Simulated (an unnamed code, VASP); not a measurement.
CdPb26S27: VASP beside the unnamed code

```xyz
54
Lattice="0.0000 8.8972 8.8972 8.8972 0.0000 8.8972 8.8972 8.8972 0.0000" Properties=species:S:1:pos:R:3 pbc="T T T"
Cd    0.0000    0.0000    0.0000
Pb    2.9484    2.9484    0.0000
Pb    5.9489    5.9489    0.0000
Pb    2.9484    0.0000    2.9484
Pb    5.9318    2.9655    2.9655
Pb    8.8972    5.9489    2.9484
Pb    5.9489    0.0000    5.9489
Pb    8.8972    2.9484    5.9489
Pb   11.8627    5.9318    5.9318
Pb    0.0000    2.9484    2.9484
Pb    2.9655    5.9318    2.9655
Pb    5.9489    8.8972    2.9484
Pb    2.9655    2.9655    5.9318
Pb    5.9318    5.9318    5.9318
Pb    8.8972    8.8972    5.9079
Pb    5.9489    2.9484    8.8972
Pb    8.8972    5.9079    8.8972
Pb   11.8866    8.8972    8.8972
Pb    0.0000    5.9489    5.9489
Pb    2.9484    8.8972    5.9489
Pb    5.9318   11.8627    5.9318
Pb    2.9484    5.9489    8.8972
Pb    5.9079    8.8972    8.8972
Pb    8.8972   11.8866    8.8972
Pb    5.9318    5.9318   11.8627
Pb    8.8972    8.8972   11.8866
Pb   11.8627   11.8627   11.8627
S     2.9640    2.9640    2.9640
S     5.9332    5.9332    2.9640
S     8.8972    8.8972    2.8161
S     5.9332    2.9640    5.9332
S     8.8972    5.9389    5.9389
S    11.8556    8.8972    5.9389
S     8.8972    2.8161    8.8972
S    11.8556    5.9389    8.8972
S    14.9784    8.8972    8.8972
S     2.9640    5.9332    5.9332
S     5.9389    8.8972    5.9389
S     8.8972   11.8556    5.9389
S     5.9389    5.9389    8.8972
S     8.8972    8.8972    8.8972
S    11.8556   11.8556    8.8972
S     8.8972    5.9389   11.8556
S    11.8556    8.8972   11.8556
S    14.8305   11.8613   11.8613
S     2.8161    8.8972    8.8972
S     5.9389   11.8556    8.8972
S     8.8972   14.9784    8.8972
S     5.9389    8.8972   11.8556
S     8.8972   11.8556   11.8556
S    11.8613   14.8305   11.8613
S     8.8972    8.8972   14.9784
S    11.8613   11.8613   14.8305
S    14.8305   14.8305   14.8305
```

Alike in both runs: functional PBE; k mesh 2 × 2 × 2; occupations fermi-dirac, width 0.01 eV; no spin polarisation.

The unnamed code relaxed the structure, and its values are those at the end. VASP's run is a single point on that final structure, the one shown.

```csv
,VASP,unnamed code
version,VASP 6.6.1,unnamed code
potentials or method,"VASP PAW PBE potentials, release 64 (Cd, Pb_d, S)","plane-wave PAW, scalar-relativistic"
plane-wave cutoff (eV),520,420
valence electrons in the cell,538,546
```

VASP gave:

```
gap on the k mesh at the Fermi level (eV) : 0.50
pressure (GPa)                            : 1.6
rms of the force components (eV/Å)        : 0.004
```

Estimate the unnamed code's values.

gap on the k mesh at the Fermi level (eV): 0.49; pressure (GPa): 1.7; rms of the force components (eV/Å): 0.004.

VASP's potentials hold 538 valence electrons a cell and the unnamed code's 546, so a difference there can come from the potentials and not from the codes. The unnamed code's warnings: stress scf threshold loose.

Neither program's run includes spin-orbit coupling.

Time and hardware:

- unnamed code: 150 s of wall time on 4 threads of an Arm Neoverse V2, started by `dft run input.yaml --threads 4 --pin off --max-ram 8192MiB --backend cpu --events-out ev --progress --plain --runs-dir out`.

Each time is that of a single run on a host shared with other jobs, which can slow it. The unnamed code's time covers its whole relaxation, of 4 steps. The unnamed code was a development build. These times show the scale of the cost.
